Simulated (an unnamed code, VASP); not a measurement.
One calculation of Hf2SnTe6, two programs

```xyz
9
Lattice="3.5474 2.0481 7.0057 -3.5474 2.0481 7.0057 0.0000 -4.0962 7.0057" Properties=species:S:1:pos:R:3 pbc="T T T"
Hf    0.0000    0.0000    7.0060
Hf    0.0000    0.0000   14.0111
Sn    0.0000    0.0000    0.0000
Te   -1.0401   -2.0467   12.2470
Te   -1.2524    1.9241   12.2470
Te    2.2925    0.1226   12.2470
Te   -2.2925   -0.1226    8.7701
Te    1.2524   -1.9241    8.7701
Te    1.0401    2.0467    8.7701
```

Alike in both runs: functional PBE; k mesh 6 × 6 × 6; occupations fermi-dirac, width 0.15 eV; no spin polarisation.

The unnamed code relaxed the structure, and its values are those at the end. VASP's run is a single point on that final structure, the one shown.

```csv
,VASP,unnamed code
version,VASP 6.6.1,unnamed code
potentials or method,"VASP PAW PBE potentials, release 64 (Hf_pv, Sn_d, Te)","scalar-relativistic, plane waves, PAW"
plane-wave cutoff (eV),500,420
valence electrons in the cell,70,162
```

The unnamed code gave:

```
gap on the k mesh at the Fermi level (eV) : none
pressure (GPa)                            : 0.0
rms of the force components (eV/Å)        : 0.000
```

Estimate VASP's values.

gap on the k mesh at the Fermi level (eV): none; pressure (GPa): -0.1; rms of the force components (eV/Å): 0.009.

A gap of «none» marks a metal or a gap that the smearing closes. VASP's potentials hold 70 valence electrons a cell and the unnamed code's 162, so a difference there can come from the potentials and not from the codes.

Neither program's run includes spin-orbit coupling.

Time and hardware:

|  | unnamed code | VASP |
| --- | --- | --- |
| wall time | 69 s | not given |
| run on | 4 threads | 1 core |
| processor | AMD EPYC 9R45 (Zen 5) | virtual AMD Turin |
| launch command | `dft run input.yaml --threads 4 --pin off --max-ram 8192MiB --backend cpu --events-out ev --progress --plain --runs-dir out` | `mpirun -np 1 vasp_std > vasp.out` |

Each time is that of a single run on a host shared with other jobs, which can slow it. The unnamed code's time covers its whole relaxation, of 8 steps. The unnamed code was a development build. These times show the scale of the cost.
